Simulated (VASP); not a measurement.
# Rb in VASP: single point with PBE

Aim: the single point of Rb with PBE.

All numbers are computed with VASP 6.6.1; they aren't measurements. Logs are shortened: lines on timing, memory, paths and dates and some standing lists are left out, and cuts for length are marked.

## Step 1: The cell of the first run

The cell holds a sublattice, 2 atoms: a = 7.676 Å, b = 7.676 Å, c = 7.676 Å, α = 60.00°, β = 60.00°, γ = 60.00°.

## Step 2: Single point, PBE

The input, INCAR:

```
SYSTEM = Rb
ALGO = Normal
EDIFF = 1E-6
ENCUT = 400
GGA = PE
GGA_COMPAT = .False.
ISIF = 2
ISMEAR = 0
LASPH = .True.
LCHARG = .False.
LREAL = .False.
LWAVE = .False.
NBANDS = 16
NELM = 120
PREC = Accurate
SIGMA = 0.1
```

The input, KPOINTS:

```
k-points
0
Gamma
  4 4 4
  0 0 0
```

The input, POSCAR:

```
Rb
1.0
    0.0000000000      5.4277800000      5.4277800000
    5.4277800000      0.0000000000      5.4277800000
    5.4277800000      5.4277800000      0.0000000000
Rb
2
Direct
    0.7500000000      0.7500000000      0.7500000000
    0.2500000000      0.2500000000      0.2500000000
```

Potentials or basis: VASP PAW PBE potentials, release 64 (Rb_sv).

Started as:

```console
cat potpaw_PBE.64/Rb_sv/POTCAR > POTCAR
mpirun -np 1 vasp_std > vasp.out
```

OUTCAR:

```text
SYSTEM = Rb
   EDIFF = 1E-6
   ENCUT = 400
   GGA = PE
   ISIF = 2
   ISMEAR = 0
   LASPH = .True.
   LREAL = .False.
   NELM = 120
   PREC = Accurate

 ion  position               nearest neighbor table
   1  0.750  0.750  0.750-   2 5.43   2 5.43   2 5.43   2 5.43   2 5.43   2 5.43
   2  0.250  0.250  0.250-   1 5.43   1 5.43   1 5.43   1 5.43   1 5.43   1 5.43

  LATTYP: Found a face centered cubic cell.
 ALAT       =    10.8555600000

  Lattice vectors:

 A1 = (   0.0000000000,   5.4277800000,   5.4277800000)
 A2 = (   5.4277800000,   0.0000000000,   5.4277800000)
 A3 = (   5.4277800000,   5.4277800000,   0.0000000000)

Analysis of symmetry for initial positions (statically):
=====================================================================
 Subroutine PRICEL returns following result:

  LATTYP: Found a simple cubic cell.
 ALAT       =     5.4277800000

  Lattice vectors:

 A1 = (  -5.4277800000,   0.0000000000,   0.0000000000)
 A2 = (   0.0000000000,   0.0000000000,   5.4277800000)
 A3 = (   0.0000000000,   5.4277800000,   0.0000000000)

   2 primitive cells build up your supercell.

 Routine SETGRP: Setting up the symmetry group for a
 face centered cubic supercell.

 Subroutine GETGRP returns: Found 48 space group operations
 (whereof 48 operations were pure point group operations)
 out of a pool of 48 trial point group operations.

The static configuration has the point symmetry O_h .

Analysis of symmetry for dynamics (positions and initial velocities):
=====================================================================
 Subroutine PRICEL returns following result:

  LATTYP: Found a simple cubic cell.
 ALAT       =     5.4277800000

  Lattice vectors:

 A1 = (  -5.4277800000,   0.0000000000,   0.0000000000)
 A2 = (   0.0000000000,   0.0000000000,   5.4277800000)
 A3 = (   0.0000000000,   5.4277800000,   0.0000000000)

   2 primitive cells build up your supercell.

 Routine SETGRP: Setting up the symmetry group for a
 face centered cubic supercell.

 Subroutine GETGRP returns: Found 48 space group operations
 (whereof 48 operations were pure point group operations)
 out of a pool of 48 trial point group operations.

The dynamic configuration has the point symmetry O_h .

 Subroutine INISYM returns: Found 48 space group operations
 (whereof 48 operations are pure point group operations),
 and found     2 'primitive' translations

----------------------------------------------------------------------------------------

                                     Primitive cell

  volume of cell :     159.9067

  direct lattice vectors                    reciprocal lattice vectors
    -5.427780000  0.000000000  0.000000000    -0.184237386  0.000000000  0.000000000
     0.000000000  0.000000000  5.427780000     0.000000000  0.000000000  0.184237386
     0.000000000  5.427780000  0.000000000     0.000000000  0.184237386  0.000000000

  length of vectors
     5.427780000  5.427780000  5.427780000     0.184237386  0.184237386  0.184237386

  position of ions in fractional coordinates (direct lattice)
     0.500000000  0.500000000  0.500000000

  ion indices of the primitive-cell ions
   primitive index   ion index
                 1           1

----------------------------------------------------------------------------------------

 KPOINTS: k-points

Automatic generation of k-mesh.
 Grid dimensions read from file:
 generate k-points for:    4    4    4

 Generating k-lattice:

  Cartesian coordinates                     Fractional coordinates (reciprocal lattice)
    -0.023029673  0.023029673  0.023029673     0.250000000  0.000000000  0.000000000
     0.023029673 -0.023029673  0.023029673     0.000000000  0.250000000  0.000000000
     0.023029673  0.023029673 -0.023029673     0.000000000  0.000000000  0.250000000

  Length of vectors
     0.039888564  0.039888564  0.039888564

  Shift w.r.t. Gamma in fractional coordinates (k-lattice)
     0.000000000  0.000000000  0.000000000

 Subroutine IBZKPT returns following result:
 ===========================================

 Found      8 irreducible k-points:

 Following reciprocal coordinates:
            Coordinates               Weight
  0.000000  0.000000  0.000000      1.000000
  0.250000  0.000000  0.000000      8.000000
  0.500000  0.000000  0.000000      4.000000
  0.250000  0.250000  0.000000      6.000000
  0.500000  0.250000  0.000000     24.000000
 -0.250000  0.250000  0.000000     12.000000
  0.500000  0.500000  0.000000      3.000000
 -0.250000  0.500000  0.250000      6.000000
   k-points           NKPTS =      8   k-points in BZ     NKDIM =      8   number of bands    NBANDS=     16
   number of dos      NEDOS =    301   number of ions     NIONS =      2
   total plane-waves  NPLWV = 125000
   dimension x,y,z NGX =    50 NGY =   50 NGZ =   50
   dimension x,y,z NGXF=   100 NGYF=  100 NGZF=  100
   ions per type =               2
   NGX,Y,Z   is equivalent  to a cutoff of  10.83, 10.83, 10.83 a.u.
   NGXF,Y,Z  is equivalent  to a cutoff of  21.66, 21.66, 21.66 a.u.
 SYSTEM =  Rb
   PREC   = accura    normal or accurate (medium, high low for compatibility)
   ISTART =      0    job   : 0-new  1-cont  2-samecut
   ICHARG =      2    charge: 1-file 2-atom 10-const
   ISPIN  =      1    spin polarized calculation?
   LNONCOLLINEAR =      F non collinear calculations
   LSORBIT =      F    spin-orbit coupling
   LASPH  =      T    aspherical Exc in radial PAW
   ENCUT  =  400.0 eV  29.40 Ry    5.42 a.u.  12.52 12.52 12.52*2*pi/ulx,y,z
   NELM   =    120;   NELMIN=  2; NELMDL= -5     # of ELM steps
   EDIFF  = 0.1E-05   stopping-criterion for ELM
   LREAL  =      F    real-space projection
   EDIFFG = 0.1E-04   stopping-criterion for IOM
   NSW    =      0    number of steps for IOM
   IBRION =     -1    ionic relax: 0-MD 1-quasi-New 2-CG
   NFREE  =      0    steps in history (QN), initial steepest desc. (CG)
   ISIF   =      2    stress and relaxation
   ISYM   =      2    0-nonsym 1-usesym 2-fastsym
   POTIM  = 0.5000    time-step for ionic-motion
   TEBEG  =    0.0;   TEEND  =   0.0 temperature during run
   PSTRESS=    0.0 pullay stress
   NELECT =      18.0000    total number of electrons
   NUPDOWN=      -1.0000    fix difference up-down
   EMIN   =  10.00;   EMAX   =-10.00  energy-range for DOS
   EFERMI =   0.00;   METHOD = LEGACY
   ISMEAR =     0;   SIGMA  =   0.10  broadening in eV -4-tet -1-fermi 0-gaus
   EFERMI_NEDOS =   21; number of points for ismear=-14 and -15
   IALGO  =     38    algorithm
   IMIX   =      4    mixing-type and parameters
     AMIX     =   0.40;   BMIX     =  1.00
     AMIX_MAG =   1.60;   BMIX_MAG =  1.00
  volume/ion in A,a.u.               =     159.91      1079.10
  Fermi-wavevector in a.u.,A,eV,Ry     =   0.627384  1.185584  5.355398  0.393611
  Thomas-Fermi vector in A             =   1.688965
   LORBIT       =      0    0 simple, 1 ext, 2 COOP (PROOUT), +10 PAW based schemes
   GGA     = PE    functional components
   LHFCALC =     F    Hartree Fock is set to
   AEXX    =    0.0000 exact exchange contribution
   IVDW    =     0    specifies the selected vdW correction
   LEPSILON=     F    determine dielectric tensor
   LRPA    =     F    only Hartree local field effects (RPA)
 non-spin polarized calculation
 Gauss-broadening in eV      SIGMA  =   0.10
  energy-cutoff  :      400.00
  volume of cell :      319.81
 maximum number of plane-waves:      5836
   NGX = 25   NGY = 25   NGZ = 25

 number of electron      18.0000001 magnetization

 Free energy of the ion-electron system (eV)
  ---------------------------------------------------
  ext. energy  EPLUGINS =         0.00000000
  ---------------------------------------------------
  free energy    TOTEN  =        -1.48705070 eV

  energy without entropy =       -1.47965568  energy(sigma->0) =       -1.48335319

 E-fermi :  -0.7928     XC(G=0):  -4.2542

 val. band max:       -1.1110980859   @ k =   0.5000   0.5000   0.0000
 cond. band min:      -0.7195528393   @ k =  -0.2500   0.5000   0.2500
 fundamental gap:      0.3915452466
 Fermi energy:        -0.7928320744

 k-point     1 :       0.0000    0.0000    0.0000
  band No.  band energies     occupation
      1     -30.2440      2.00000
      2     -30.2428      2.00000
      3     -14.3203      2.00000
      4     -14.3203      2.00000
      5     -14.3203      2.00000
      6     -14.3031      2.00000
[... 8 lines left out ...]
     15       1.7432      0.00000
     16       1.7432      0.00000

 k-point     2 :       0.2500    0.0000    0.0000
  band No.  band energies     occupation
      1     -30.2438      2.00000
      2     -30.2429      2.00000
      3     -14.3180      2.00000
      4     -14.3179      2.00000
      5     -14.3179      2.00000
      6     -14.3059      2.00000
[... 8 lines left out ...]
     15       1.2881      0.00000
     16       1.9170      0.00000

 k-point     3 :       0.5000    0.0000    0.0000
  band No.  band energies     occupation
      1     -30.2434      2.00000
      2     -30.2434      2.00000
      3     -14.3122      2.00000
      4     -14.3122      2.00000
      5     -14.3118      2.00000
      6     -14.3118      2.00000
[... 8 lines left out ...]
     15       1.4206      0.00000
     16       1.4206      0.00000

 k-point     4 :       0.2500    0.2500    0.0000
  band No.  band energies     occupation
      1     -30.2438      2.00000
      2     -30.2430      2.00000
      3     -14.3214      2.00000
      4     -14.3214      2.00000
      5     -14.3138      2.00000
      6     -14.3101      2.00000
[... 8 lines left out ...]
     15       1.4754      0.00000
     16       2.2964      0.00000

 k-point     5 :       0.5000    0.2500    0.0000
  band No.  band energies     occupation
      1     -30.2435      2.00000
      2     -30.2432      2.00000
      3     -14.3208      2.00000
      4     -14.3194      2.00000
      5     -14.3193      2.00000
      6     -14.3046      2.00000
[... 8 lines left out ...]
     15       1.5360      0.00000
     16       2.2837      0.00000

 k-point     6 :      -0.2500    0.2500    0.0000
  band No.  band energies     occupation
      1     -30.2436      2.00000
      2     -30.2432      2.00000
      3     -14.3224      2.00000
      4     -14.3130      2.00000
      5     -14.3128      2.00000
      6     -14.3111      2.00000
[... 8 lines left out ...]
     15       1.6823      0.00000
     16       2.1236      0.00000

 k-point     7 :       0.5000    0.5000    0.0000
  band No.  band energies     occupation
      1     -30.2436      2.00000
      2     -30.2432      2.00000
      3     -14.3245      2.00000
      4     -14.3224      2.00000
      5     -14.3224      2.00000
      6     -14.3014      2.00000
[... 8 lines left out ...]
     15       1.7109      0.00000
     16       2.5630      0.00000

 k-point     8 :      -0.2500    0.5000    0.2500
  band No.  band energies     occupation
      1     -30.2434      2.00000
      2     -30.2434      2.00000
      3     -14.3235      2.00000
      4     -14.3235      2.00000
      5     -14.3119      2.00000
      6     -14.3119      2.00000
[... 8 lines left out ...]
     15       1.5540      0.00000
     16       1.5540      0.00000

------------------------ aborting loop because EDIFF is reached ----------------------------------------

  FORCE on cell =-STRESS in cart. coord.  units (eV):
  Direction    XX          YY          ZZ          XY          YZ          ZX
  --------------------------------------------------------------------------------------
  -------------------------------------------------------------------------------------
  Total       -0.8469695     -0.8469695     -0.8469695      0.0000000      0.0000000      0.0000000
  in kB       -4.2430842     -4.2430842     -4.2430842      0.0000000      0.0000000      0.0000000
  external PRESSURE =      -4.2430842 kB  Pullay stress =       0.0000000 kB

 VOLUME and BASIS-vectors are now :
 -----------------------------------------------------------------------------
  energy-cutoff  :      400.00
  volume of cell :      319.81
      direct lattice vectors                 reciprocal lattice vectors
     0.000000000  5.427780000  5.427780000    -0.092118693  0.092118693  0.092118693
     5.427780000  0.000000000  5.427780000     0.092118693 -0.092118693  0.092118693
     5.427780000  5.427780000  0.000000000     0.092118693  0.092118693 -0.092118693

 POSITION                                       TOTAL-FORCE (eV/Angst)
 -----------------------------------------------------------------------------------
      8.14167      8.14167      8.14167        -0.000000     -0.000000     -0.000000
      2.71389      2.71389      2.71389         0.000000      0.000000      0.000000
 -----------------------------------------------------------------------------------
    total drift:                               -0.000000      0.000000     -0.000000

  FREE ENERGIE OF THE ION-ELECTRON SYSTEM (eV)
  ---------------------------------------------------
  free  energy   TOTEN  =        -1.4870506974 eV

  energy  without entropy=       -1.4796556844  energy(sigma->0) =       -1.48335319
```

It took 55 s on 1 thread of Intel Xeon 8259CL, shared host; peak memory 0.32 GiB.

Results:

```
Free energy            : -1.4871 eV
Pressure               : -0.4 GPa
Band gap on the k mesh : zero (band 9 reaches -0.72 eV, above the bottom of band 10 at -1.19 eV)
```
